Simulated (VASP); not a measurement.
GaO3:

```
Ga O
1.0
     3.71442    0.00000    0.00000
     0.00000    3.71442    0.00000
     0.00000    0.00000    3.71442
Ga O
1 3
Direct
  0.50000 0.50000 0.50000
  0.00000 0.50000 0.50000
  0.50000 0.00000 0.50000
  0.50000 0.50000 0.00000
```

The cell was generated, and may not be a known phase.

```yaml
Program: VASP 6.6.1
Task: relaxation of cell and atoms
Functional: PBE
Potentials_or_basis: VASP PAW PBE potentials, release 64 (Ga_d, O)
Cutoff: 600 eV
k_mesh: 5 × 5 × 5
Occupations: gaussian, width 0.2 eV
Spin: no spin polarisation
```

At the start: pressure 15.2 GPa; volume 12.81 Å³/atom.

Task: Where does the relaxation end?

Result: Over 3 steps the energy falls by 70.9 meV/atom and the volume is 14.46 Å³/atom (+12.9 %); space group Pm-3m (No. 221, to 0.1 Å) before and after.

The path:
```csv
step,energy change (eV),largest force (eV/Å),pressure (GPa),volume (Å³)
1,0.0000,0.0000,15.20,51.25
2,-0.2419,0.0000,-4.39,60.80
3,-0.2838,0.0000,0.05,57.84
```

Final structure:
```yaml
crystal:
  lattice:
    - [3.86729, 0.00000, 0.00000]
    - [0.00000, 3.86729, 0.00000]
    - [0.00000, 0.00000, 3.86729]
  atoms:
    - { symbol: Ga, position: [0.50000, 0.50000, 0.50000] }
    - { symbol: O, position: [0.00000, 0.50000, 0.50000] }
    - { symbol: O, position: [0.50000, 0.00000, 0.50000] }
    - { symbol: O, position: [0.50000, 0.50000, 0.00000] }
```

Caveat: an odd number of electrons without spin polarisation forces a metal; a magnetic or distorted state may lie lower.

Cost: the PBE cell relaxation behind this (4 atoms in its input) took 36 s of wall time on one MPI rank of Intel Xeon 8481C. Command: `mpirun -np 1 vasp_std > vasp.out`. The host was shared, so the time is rough.
